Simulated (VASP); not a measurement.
# PtSO (P3m1) in VASP: a series of runs

PtSO is run at these levels: PBE; tasks: single point, relaxation of cell and atoms.

All numbers are computed with VASP 6.6.1; they aren't measurements. Logs are shortened: lines on timing, memory, paths and dates and some standing lists are left out, and cuts for length are marked.

**1. The cell of the first run**

It takes space group P3m1 (No. 156, trigonal). The conventional cell has a = 3.377 Å, b = 3.377 Å, c = 4.883 Å, α = 90.00°, β = 90.00°, γ = 120.00°. Within 2.9 Å of Pt (site symmetry 3m) lie 3 O at 2.19 Å and 3 S at 2.29 Å. S (site symmetry 3m) has 3 Pt at 2.29 Å and 3 O at 2.93 Å within 3.0 Å. O (site symmetry 3m) has 3 Pt at 2.19 Å within 2.9 Å.

**2. Single point, PBE**

Input file INCAR:

```
SYSTEM = PtSO
PREC     = Accurate       ! precision mode
ENCUT    = 520            ! plane-wave cutoff, eV
EDIFF    = 1E-7           ! SCF threshold, eV
ISMEAR   = 0              ! smearing method
SIGMA    = 0.01           ! smearing width, eV
LREAL    = .FALSE.        ! projectors in reciprocal space
LASPH    = .TRUE.         ! aspherical terms in the spheres
NELM     = 100            ! most SCF steps
ALGO     = Normal         ! electronic algorithm
ISIF     = 2              ! what is computed and relaxed
LWAVE    = .FALSE.        ! write WAVECAR
LCHARG   = .TRUE.         ! write CHGCAR
GGA      = PE             ! functional
LELF     = .TRUE.         ! ELF
LVHAR    = .TRUE.       
NBANDS   = 18             ! bands
```

Input file KPOINTS:

```
Automatic mesh
0
G
  9 9 6
  0 0 0
```

Input file POSCAR:

```
PtSO
1.0
    3.3771834377      0.0000000000      0.0000000000
   -1.6885917188      2.9247266503      0.0000000000
    0.0000000000      0.0000000000      4.8832542598
Pt S O
1 1 1
Direct
    0.3333333333      0.6666666667     -0.0140045520
    0.6666666667      0.3333333333      0.2314019565
    0.0000000000      0.0000000000      0.7826025955
```

Potentials or basis: VASP PAW PBE potentials, release 64 (Pt, S, O).

Run with:

```bash
> cat potpaw_PBE.64/Pt/POTCAR potpaw_PBE.64/S/POTCAR potpaw_PBE.64/O/POTCAR > POTCAR
> mpirun -np 1 vasp_std > vasp.out
```

OUTCAR:

```text
SYSTEM = PtSO
   PREC = Accurate
   ENCUT = 520
   EDIFF = 1E-7
   ISMEAR = 0
   LREAL = .FALSE.
   LASPH = .TRUE.
   NELM = 100
   ISIF = 2
   GGA = PE

 ion  position               nearest neighbor table
   1  0.333  0.667  0.986-   3 2.19   3 2.19   3 2.19   2 2.29   2 2.29   2 2.29
   2  0.667  0.333  0.231-   1 2.29   1 2.29   1 2.29
   3  0.000  0.000  0.783-   1 2.19   1 2.19   1 2.19

  LATTYP: Found a hexagonal cell.
 ALAT       =     3.3771834377
 C/A-ratio  =     1.4459546986

  Lattice vectors:

 A1 = (   3.3771834377,   0.0000000000,   0.0000000000)
 A2 = (  -1.6885917188,   2.9247266503,   0.0000000000)
 A3 = (   0.0000000000,   0.0000000000,   4.8832542598)

Analysis of symmetry for initial positions (statically):
=====================================================================
 Subroutine PRICEL returns:
 Original cell was already a primitive cell.

 Routine SETGRP: Setting up the symmetry group for a
 hexagonal supercell.

 Subroutine GETGRP returns: Found  6 space group operations
 (whereof  6 operations were pure point group operations)
 out of a pool of 24 trial point group operations.

The static configuration has the point symmetry C_3v.

Analysis of symmetry for dynamics (positions and initial velocities):
=====================================================================
 Subroutine PRICEL returns:
 Original cell was already a primitive cell.

 Routine SETGRP: Setting up the symmetry group for a
 hexagonal supercell.

 Subroutine GETGRP returns: Found  6 space group operations
 (whereof  6 operations were pure point group operations)
 out of a pool of 24 trial point group operations.

The dynamic configuration has the point symmetry C_3v.

 Subroutine INISYM returns: Found  6 space group operations
 (whereof  6 operations are pure point group operations),
 and found     1 'primitive' translations

----------------------------------------------------------------------------------------

                                     Primitive cell

  volume of cell :      48.2336

  direct lattice vectors                    reciprocal lattice vectors
     3.377183438  0.000000000  0.000000000     0.296104733  0.170956147  0.000000000
    -1.688591719  2.924726650  0.000000000     0.000000000  0.341912295  0.000000000
     0.000000000  0.000000000  4.883254260     0.000000000  0.000000000  0.204781473

  length of vectors
     3.377183438  3.377183438  4.883254260     0.341912295  0.341912295  0.204781473

  position of ions in fractional coordinates (direct lattice)
     0.333333333  0.666666667  0.985995448
     0.666666667  0.333333333  0.231401957
     0.000000000  0.000000000  0.782602596

  ion indices of the primitive-cell ions
   primitive index   ion index
                 1           1
                 2           2
                 3           3

----------------------------------------------------------------------------------------

 KPOINTS: Automatic mesh

Automatic generation of k-mesh.
 Grid dimensions read from file:
 generate k-points for:    9    9    6

 Generating k-lattice:

  Cartesian coordinates                     Fractional coordinates (reciprocal lattice)
     0.032900526  0.018995127  0.000000000     0.111111111  0.000000000  0.000000000
     0.000000000  0.037990255  0.000000000     0.000000000  0.111111111  0.000000000
     0.000000000  0.000000000  0.034130245     0.000000000  0.000000000  0.166666667

  Length of vectors
     0.037990255  0.037990255  0.034130245

  Shift w.r.t. Gamma in fractional coordinates (k-lattice)
     0.000000000  0.000000000  0.000000000

 Subroutine IBZKPT returns following result:
 ===========================================

 Found     62 irreducible k-points:

 Following reciprocal coordinates:
            Coordinates               Weight
  0.000000  0.000000  0.000000      1.000000
  0.111111  0.000000  0.000000      6.000000
  0.222222  0.000000  0.000000      6.000000
  0.333333  0.000000  0.000000      6.000000
  0.444444  0.000000  0.000000      6.000000
  0.111111  0.111111  0.000000      6.000000
[... 16 lines left out ...]
  0.222222  0.111111  0.166667     12.000000
 -0.111111  0.333333  0.166667     12.000000
 [... further k-points ...]
   k-points           NKPTS =     62   k-points in BZ     NKDIM =     62   number of bands    NBANDS=     18
   number of dos      NEDOS =    301   number of ions     NIONS =      3
   total plane-waves  NPLWV =  28224
   dimension x,y,z NGX =    28 NGY =   28 NGZ =   36
   dimension x,y,z NGXF=    56 NGYF=   56 NGZF=   72
   ions per type =               1   1   1
   NGX,Y,Z   is equivalent  to a cutoff of  13.78, 13.78, 12.26 a.u.
   NGXF,Y,Z  is equivalent  to a cutoff of  27.57, 27.57, 24.51 a.u.
 SYSTEM =  PtSO
   PREC   = accura    normal or accurate (medium, high low for compatibility)
   ISTART =      0    job   : 0-new  1-cont  2-samecut
   ICHARG =      2    charge: 1-file 2-atom 10-const
   ISPIN  =      1    spin polarized calculation?
   LNONCOLLINEAR =      F non collinear calculations
   LSORBIT =      F    spin-orbit coupling
   LASPH  =      T    aspherical Exc in radial PAW
   ENCUT  =  520.0 eV  38.22 Ry    6.18 a.u.   6.28  6.28  9.08*2*pi/ulx,y,z
   NELM   =    100;   NELMIN=  2; NELMDL= -5     # of ELM steps
   EDIFF  = 0.1E-06   stopping-criterion for ELM
   LREAL  =      F    real-space projection
   EDIFFG = 0.1E-05   stopping-criterion for IOM
   NSW    =      0    number of steps for IOM
   IBRION =     -1    ionic relax: 0-MD 1-quasi-New 2-CG
   NFREE  =      0    steps in history (QN), initial steepest desc. (CG)
   ISIF   =      2    stress and relaxation
   ISYM   =      2    0-nonsym 1-usesym 2-fastsym
   POTIM  = 0.5000    time-step for ionic-motion
   TEBEG  =    0.0;   TEEND  =   0.0 temperature during run
   PSTRESS=    0.0 pullay stress
   NELECT =      22.0000    total number of electrons
   NUPDOWN=      -1.0000    fix difference up-down
   EMIN   =  10.00;   EMAX   =-10.00  energy-range for DOS
   EFERMI =   0.00;   METHOD = LEGACY
   ISMEAR =     0;   SIGMA  =   0.01  broadening in eV -4-tet -1-fermi 0-gaus
   EFERMI_NEDOS =   21; number of points for ismear=-14 and -15
   IALGO  =     38    algorithm
   IMIX   =      4    mixing-type and parameters
     AMIX     =   0.40;   BMIX     =  1.00
     AMIX_MAG =   1.60;   BMIX_MAG =  1.00
  volume/ion in A,a.u.               =      16.08       108.50
  Fermi-wavevector in a.u.,A,eV,Ry     =   1.260180  2.381395 21.606787  1.588054
  Thomas-Fermi vector in A             =   2.393703
   LORBIT       =      0    0 simple, 1 ext, 2 COOP (PROOUT), +10 PAW based schemes
   GGA     = PE    functional components
   LHFCALC =     F    Hartree Fock is set to
   AEXX    =    0.0000 exact exchange contribution
   IVDW    =     0    specifies the selected vdW correction
   LEPSILON=     F    determine dielectric tensor
   LRPA    =     F    only Hartree local field effects (RPA)
 non-spin polarized calculation
 Gauss-broadening in eV      SIGMA  =   0.01
  energy-cutoff  :      520.00
  volume of cell :       48.23
 maximum number of plane-waves:      1314
 NGX is ok and might be reduce to    28
   NGX = 13   NGY = 13   NGZ = 19

 number of electron      21.9999996 magnetization

 Free energy of the ion-electron system (eV)
  ---------------------------------------------------
  ext. energy  EPLUGINS =         0.00000000
  ---------------------------------------------------
  free energy    TOTEN  =       -16.27948340 eV

  energy without entropy =      -16.27948340  energy(sigma->0) =      -16.27948340

 E-fermi :   4.9492     XC(G=0): -10.4522

 val. band max:        4.8953003314   @ k =   0.1111   0.1111   0.5000
 cond. band min:       5.8234751062   @ k =   0.3333   0.3333   0.0000
 fundamental gap:      0.9281747748
 Fermi energy:         4.9491959715

 k-point     1 :       0.0000    0.0000    0.0000
  band No.  band energies     occupation
      1     -12.6861      2.00000
      2      -8.8529      2.00000
      3      -1.3704      2.00000
      4      -1.3704      2.00000
      5      -1.2779      2.00000
      6       1.8670      2.00000
[... 10 lines left out ...]
     17      15.4263      0.00000
     18      18.4213      0.00000

 k-point     2 :       0.1111    0.0000    0.0000
  band No.  band energies     occupation
      1     -12.6146      2.00000
      2      -8.8407      2.00000
      3      -1.3604      2.00000
      4      -1.2556      2.00000
      5      -1.0213      2.00000
      6       1.4999      2.00000
[... 10 lines left out ...]
     17      15.8792      0.00000
     18      17.4252      0.00000

 k-point     3 :       0.2222    0.0000    0.0000
  band No.  band energies     occupation
      1     -12.4439      2.00000
      2      -8.7644      2.00000
      3      -1.1790      2.00000
      4      -0.9722      2.00000
      5      -0.5543      2.00000
      6       0.6333      2.00000
[... 10 lines left out ...]
     17      16.0631      0.00000
     18      16.9903      0.00000

 k-point     4 :       0.3333    0.0000    0.0000
  band No.  band energies     occupation
      1     -12.2748      2.00000
      2      -8.5753      2.00000
      3      -1.3531      2.00000
      4      -0.7093      2.00000
      5      -0.2867      2.00000
      6       0.6238      2.00000
[... 10 lines left out ...]
     17      16.3936      0.00000
     18      16.8984      0.00000

 k-point     5 :       0.4444    0.0000    0.0000
  band No.  band energies     occupation
      1     -12.1827      2.00000
      2      -8.3708      2.00000
      3      -1.9388      2.00000
      4      -0.6132      2.00000
      5       0.1237      2.00000
      6       1.2709      2.00000
[... 10 lines left out ...]
     17      15.7861      0.00000
     18      16.3501      0.00000

 k-point     6 :       0.1111    0.1111    0.0000
  band No.  band energies     occupation
      1     -12.4938      2.00000
      2      -8.7951      2.00000
      3      -1.2397      2.00000
      4      -1.0347      2.00000
      5      -0.6920      2.00000
      6       1.0018      2.00000
[... 10 lines left out ...]
     17      16.0689      0.00000
     18      17.0227      0.00000

 k-point     7 :       0.2222    0.1111    0.0000
  band No.  band energies     occupation
      1     -12.3268      2.00000
      2      -8.6520      2.00000
      3      -1.1389      2.00000
      4      -0.7104      2.00000
      5      -0.3373      2.00000
      6       0.3582      2.00000
[... 10 lines left out ...]
     17      15.5703      0.00000
     18      16.9513      0.00000

 k-point     8 :       0.3333    0.1111    0.0000
  band No.  band energies     occupation
      1     -12.2031      2.00000
      2      -8.4286      2.00000
      3      -1.5891      2.00000
      4      -0.6386      2.00000
      5       0.0022      2.00000
      6       0.7441      2.00000
[... 10 lines left out ...]
     17      15.8907      0.00000
     18      16.4534      0.00000
[... 229 lines left out ...]
     17      16.9102      0.00000
     18      17.0419      0.00000

 k-point    20 :       0.4444    0.0000    0.1667
  band No.  band energies     occupation
      1     -12.1801      2.00000
      2      -8.3719      2.00000
      3      -1.9537      2.00000
      4      -0.6251      2.00000
      5       0.2105      2.00000
      6       1.1277      2.00000
[... 10 lines left out ...]
     17      16.1923      0.00000
     18      16.4355      0.00000

 k-point    21 :       0.0000    0.4444    0.1667
  band No.  band energies     occupation
      1     -12.1830      2.00000
      2      -8.3560      2.00000
      3      -1.9918      2.00000
      4      -0.6421      2.00000
      5      -0.0453      2.00000
      6       1.3458      2.00000
[... 10 lines left out ...]
     17      16.4763      0.00000
     18      16.7489      0.00000

 k-point    22 :       0.1111    0.1111    0.1667
  band No.  band energies     occupation
      1     -12.4806      2.00000
      2      -8.8250      2.00000
      3      -1.2997      2.00000
      4      -1.0480      2.00000
      5      -0.5256      2.00000
      6       0.9935      2.00000
[... 10 lines left out ...]
     17      15.8347      0.00000
     18      17.0101      0.00000

 k-point    23 :       0.2222    0.1111    0.1667
  band No.  band energies     occupation
      1     -12.3182      2.00000
      2      -8.6698      2.00000
      3      -1.1741      2.00000
      4      -0.7166      2.00000
      5      -0.2955      2.00000
      6       0.4474      2.00000
[... 10 lines left out ...]
     17      15.6351      0.00000
     18      16.7966      0.00000

 k-point    24 :      -0.1111    0.3333    0.1667
  band No.  band energies     occupation
      1     -12.3209      2.00000
      2      -8.6564      2.00000
      3      -1.2359      2.00000
      4      -0.7847      2.00000
      5      -0.3209      2.00000
      6       0.4595      2.00000
[... 10 lines left out ...]
     17      15.6216      0.00000
     18      16.9736      0.00000

 [... further k-points ...]
[... 5 lines left out ...]
  --------------------------------------------------------------------------------------
  -------------------------------------------------------------------------------------
  Total       -0.0803728     -0.0803728     -0.0696892     -0.0000000     -0.0000000      0.0000000
  in kB       -2.6697504     -2.6697504     -2.3148724     -0.0000000     -0.0000000      0.0000000
  external PRESSURE =      -2.5514578 kB  Pullay stress =       0.0000000 kB

 VOLUME and BASIS-vectors are now :
 -----------------------------------------------------------------------------
  energy-cutoff  :      520.00
  volume of cell :       48.23
      direct lattice vectors                 reciprocal lattice vectors
     3.377183438  0.000000000  0.000000000     0.296104733  0.170956147  0.000000000
    -1.688591719  2.924726650  0.000000000     0.000000000  0.341912295  0.000000000
     0.000000000  0.000000000  4.883254260     0.000000000  0.000000000  0.204781473

 POSITION                                       TOTAL-FORCE (eV/Angst)
 -----------------------------------------------------------------------------------
     -0.00000      1.94982      4.81487         0.000000      0.000000      0.035929
      1.68859      0.97491      1.12999        -0.000000      0.000000     -0.026840
      0.00000      0.00000      3.82165         0.000000     -0.000000     -0.009088
 -----------------------------------------------------------------------------------
    total drift:                               -0.000000     -0.000000      0.000292

  FREE ENERGIE OF THE ION-ELECTRON SYSTEM (eV)
  ---------------------------------------------------
  free  energy   TOTEN  =       -16.2794834044 eV

  energy  without entropy=      -16.2794834044  energy(sigma->0) =      -16.27948340
```

It took 51 s on 1 thread of Intel Xeon Platinum 8259CL at 2.50GHz (Skylake/Cascade Lake), shared host; peak memory 0.21 GiB.

What came out:

```yaml
Free_energy: -16.2795 eV
Pressure: -0.3 GPa
Largest_force: 0.036 eV/Å
Band_gap_on_the_k_mesh: 0.93 eV, indirect (least direct gap 1.50 eV)
```

Forces on the atoms (eV/Å):
```
Pt   0.000  0.000  0.036
S    0.000  0.000 -0.027
O    0.000  0.000 -0.009
```

Caveat: spin-orbit coupling is left out, which moves the levels of the heavy elements.

**3. Relaxation of cell and atoms, PBE**

Input file INCAR:

```
SYSTEM = PtSO
  PREC = Accurate
  ENCUT = 600
  EDIFF = 1E-7
  ISMEAR = 0
  SIGMA = 0.01
  LREAL = .FALSE.
  LASPH = .TRUE.
  NELM = 100
  ALGO = Normal
  ISIF = 3
  LWAVE = .FALSE.
  LCHARG = .FALSE.
  GGA = PE
  IBRION = 2
  NSW = 80
  EDIFFG = -0.001
```

KPOINTS is that of step 2.

Input file POSCAR:

```
PtSO
1.0
    3.3772675703      0.0000000000      0.0000000000
   -1.6886337851      2.9247995113      0.0000000000
    0.0000000000      0.0000000000      4.8740203307
Pt S O
1 1 1
Direct
    0.3333333333      0.6666666667     -0.0140292139
    0.6666666667      0.3333333333      0.2318159692
    0.0000000000      0.0000000000      0.7822132447
```

Potentials or basis: VASP PAW PBE potentials, release 64 (Pt, S, O).

Run with:

```bash
> cat potpaw_PBE.64/Pt/POTCAR potpaw_PBE.64/S/POTCAR potpaw_PBE.64/O/POTCAR > POTCAR
> mpirun -np 1 vasp_std > vasp.out
```

Run time: 8.6 min. Hardware: 1 thread of Intel Xeon Platinum 8259CL at 2.50GHz (Skylake/Cascade Lake), shared host; peak memory 0.24 GiB.

It converged, with:

| Item | Value |
| --- | --- |
| Free energy | -16.2815 eV |
| Relaxed volume | 15.88 Å³/atom |
| Relaxed cell | a = 3.376 Å, b = 3.376 Å, c = 4.827 Å, α = 90.00°, β = 90.00°, γ = 120.00° |
| Space group after relaxing (to 0.05 Å) | P3m1 (No. 156) |
| Energy gained by relaxing | 0.1 meV/atom |
| Ionic steps | 22 |
| Pressure after relaxing | 0.0 GPa |
| Band gap on the k mesh | 0.91 eV, indirect (least direct gap 1.50 eV) |

The path:
```tsv
step	energy change (eV)	largest force (eV/Å)	pressure (GPa)	volume (Å³)
1	0.0000	0.0354	-0.25	48.14
2	0.0001	0.0734	0.39	47.97
3	-0.0001	0.0150	0.00	48.08
4	-0.0001	0.0150	0.00	48.08
5	-0.0001	0.0124	-0.02	48.07
6	-0.0001	0.0213	-0.06	48.05
7	-0.0001	0.0200	-0.05	48.04
8	-0.0001	0.0159	-0.04	48.01
9	-0.0001	0.0077	-0.02	47.96
10	-0.0002	0.0135	0.02	47.85
11	-0.0002	0.0073	0.00	47.90
12	-0.0002	0.0073	0.00	47.87
13	-0.0002	0.0071	0.00	47.79
14	-0.0003	0.0149	-0.01	47.63
15	-0.0003	0.0140	-0.01	47.65
16	-0.0003	0.0221	0.05	47.61
17	-0.0003	0.0028	0.01	47.63
18	-0.0003	0.0029	0.01	47.63
19	-0.0003	0.0032	0.02	47.64
20	-0.0003	0.0031	-0.04	47.65
21	-0.0003	0.0016	0.00	47.64
22	-0.0003	0.0008	0.00	47.64
```

Final structure:
```cif
data_structure
_symmetry_space_group_name_H-M 'P 1'
_symmetry_Int_Tables_number 1
_cell_length_a 3.3757
_cell_length_b 3.3757
_cell_length_c 4.8275
_cell_angle_alpha 90.000
_cell_angle_beta 90.000
_cell_angle_gamma 120.000
_cell_volume 47.64
loop_
_atom_site_label
_atom_site_type_symbol
_atom_site_fract_x
_atom_site_fract_y
_atom_site_fract_z
_atom_site_occupancy
Pt1 Pt 0.33333 0.66667 0.98603 1
S1 S 0.66667 0.33333 0.23407 1
O1 O 0.00000 0.00000 0.77990 1
```

Levels at points of the mesh, in eV from the valence-band top:
| k point | band 9 | band 10 | band 11 | band 12 | band 13 | band 14 |
| --- | --- | --- | --- | --- | --- | --- |
| (0.00, 0.00, 0.00) | -1.18 | -0.86 | -0.46 | 2.99 | 2.99 | 4.45 |
| (0.00, 0.00, 0.50) | -1.30 | -1.30 | -0.45 | 3.22 | 3.22 | 6.90 |

Caveat: spin-orbit coupling is left out, which moves the levels of the heavy elements. Expect the measured gap to be larger: semilocal functionals such as PBE lack the derivative discontinuity.

[end of part 1 of 2]
